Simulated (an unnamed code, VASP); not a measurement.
## ScAlC2N2 in VASP and in the unnamed code

```
Sc Al C N
1.0
    -0.00152   -3.05248    0.00180
    -3.85234    1.52429    0.00470
     1.93466    0.00707  -10.87049
Sc Al C N
2 2 4 4
Direct
  0.99989 0.99995 0.00000
  0.00007 0.00003 0.50001
  0.49984 0.00003 0.75000
  0.50017 0.99997 0.25000
  0.31809 0.63648 0.87786
  0.31859 0.63645 0.37788
  0.68157 0.36359 0.62213
  0.68183 0.36349 0.12212
  0.15075 0.30162 0.83759
  0.15117 0.30159 0.33760
  0.84888 0.69844 0.66242
  0.84916 0.69834 0.16239
```

Change from the starting cell: cell x2, atoms moved at random (sigma 0.05 Å) and cell strained at random (1.5 %), then relaxed without symmetry.

Alike in both runs: functional PBE; k mesh 8 × 8 × 2; occupations gaussian, width 0.2 eV; no spin polarisation.

The unnamed code relaxed the structure, and its values are those at the end. VASP's run is a single point on that final structure, the one shown.

|  | VASP | unnamed code |
| --- | --- | --- |
| version | VASP 6.6.1 | unnamed code |
| potentials or method | VASP PAW PBE potentials, release 64 (Sc_sv, Al, C, N) | scalar-relativistic, plane waves, PAW |
| plane-wave cutoff (eV) | 520 | 420 |
| valence electrons in the cell | 64 | 64 |

VASP gave:

```
gap on the k mesh at the Fermi level (eV) : none
pressure (GPa)                            : 0.3
rms of the force components (eV/Å)        : 0.047
```

**Question.** Estimate the unnamed code's values.

**Answer.** gap on the k mesh at the Fermi level (eV): none; pressure (GPa): 0.0; rms of the force components (eV/Å): 0.003.

A gap of «none» marks a metal or a gap that the smearing closes.

Time and hardware:

|  | VASP | unnamed code |
| --- | --- | --- |
| wall time | not given | 169 s |
| run on | 1 core | 1 thread |
| processor | Intel Xeon 6975P-C (Granite Rapids) | Intel Xeon Platinum 8488C (Sapphire Rapids) |
| launch command | `mpirun -np 1 vasp_std > vasp.out` | `dft run input.yaml --threads 1 --pin off --max-ram 2560MiB --backend cpu --events-out ev --progress --plain --runs-dir out` |

Each run was timed once on a shared host, so it is rough. The unnamed code's time covers its whole relaxation, of 6 steps. The unnamed code was a development build. These times show the scale of the cost.
